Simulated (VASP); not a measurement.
SrSc3Zn:

```
Sr Sc Zn
1.0
     4.46065    0.00000    0.00000
     0.00000    4.46065    0.00000
     0.00000    0.00000    4.46065
Sr Sc Zn
1 3 1
Direct
  0.50000 0.50000 0.50000
  0.50000 0.00000 0.00000
  0.00000 0.50000 0.00000
  0.00000 0.00000 0.50000
  0.00000 0.00000 0.00000
```

The cell was generated, and may not be a known phase.

```yaml
Program: VASP 6.6.1
Task: relaxation of cell and atoms
Functional: PBE
Potentials_or_basis: VASP PAW PBE potentials, release 64 (Sr_sv, Sc_sv, Zn)
Cutoff: 500 eV
k_mesh: 4 × 4 × 4
Occupations: gaussian, width 0.1 eV
Spin: no spin polarisation
```

At the start: pressure 50.7 GPa; volume 17.75 Å³/atom.

Q: Where does the relaxation end?

A: Over 4 steps the energy falls by 1228.7 meV/atom and the volume is 29.32 Å³/atom (+65.2 %); space group Pm-3m (No. 221, to 0.1 Å) before and after.

Step by step:
| step | energy change (eV) | largest force (eV/Å) | pressure (GPa) | volume (Å³) |
| --- | --- | --- | --- | --- |
| 1 | 0.0000 | 0.0000 | 50.74 | 88.76 |
| 2 | -5.3453 | 0.0000 | -5.90 | 182.31 |
| 3 | -6.1400 | 0.0000 | 0.62 | 143.87 |
| 4 | -6.1437 | 0.0000 | -0.17 | 146.61 |

Final structure:
```
Sr Sc Zn
1.0
     5.27298    0.00000    0.00000
     0.00000    5.27298    0.00000
     0.00000    0.00000    5.27298
Sr Sc Zn
1 3 1
Direct
  0.50000 0.50000 0.50000
  0.50000 0.00000 0.00000
  0.00000 0.50000 0.00000
  0.00000 0.00000 0.50000
  0.00000 0.00000 0.00000
```

Caveat: the volume moved by over 15 % at a fixed basis, so the end points are rough.

The PBE cell relaxation behind this (5 atoms in its input) took 2.9 min (wall time) on one MPI rank of Intel Xeon 8481C. Command: `mpirun -np 1 vasp_std > vasp.out`. The host was shared with other jobs, which can slow a run.
